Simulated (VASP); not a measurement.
A run of VASP 6.6.1 is set up as follows.

POSCAR

```
Zr
1.0
   -1.7874363926      1.7874363926      1.7874363926
    1.7874363926     -1.7874363926      1.7874363926
    1.7874363926      1.7874363926     -1.7874363926
Zr
1
Direct
    0.0000000000      0.0000000000      0.0000000000
```

File INCAR.step1:

```
PREC = Accurate ; ENCUT = 520
ISMEAR = -1 ; SIGMA = 0.05
LREAL = F ; LASPH = T
NELM = 60 ; NBANDS = 12
GGA = PE ; ALGO = Normal
EDIFF = 1E-4 ; LWAVE = T
LCHARG = F
```

The input INCAR.step2:

```
PREC = Accurate ; ENCUT = 520
EDIFF = 1E-8 ; ISMEAR = -1
SIGMA = 0.05 ; LREAL = F
LASPH = T ; NELM = 60
ALGO = Normal ; ISIF = 2
LWAVE = F ; LCHARG = F
METAGGA = R2SCAN ; LMIXTAU = T
LEFG = T ; NBANDS = 12
ISTART = 1
```

File KPOINTS:

```
Automatic mesh
0
Gamma
  16 16 16
```

Potentials or basis: VASP PAW PBE potentials, release 64 (Zr_sv).

Launch:

```console
$ cat potpaw_PBE.64/Zr_sv/POTCAR > POTCAR
$ cp INCAR.step1 INCAR
$ mpirun -np 1 vasp_std > vasp.out
$ cp INCAR.step2 INCAR
$ mpirun -np 1 vasp_std > vasp.out
```

Question: Estimate the band gap on the k mesh.

Answer: Zero (band 6 reaches 10.27 eV, above the bottom of band 7 at 8.18 eV).

Question: Estimate the pressure.

Answer: 0.6 GPa.

Caveat: without QUAD_EFG the Cq values of the log hold for a quadrupole moment of 1 mb, not for the nuclei; the PAW data sets were made with another functional, which shifts forces and pressure a little.

The VASP run behind this took 2 min of wall time on one MPI rank of Intel Xeon Platinum 8488C (Sapphire Rapids). The host was shared with other jobs, which can slow a run.
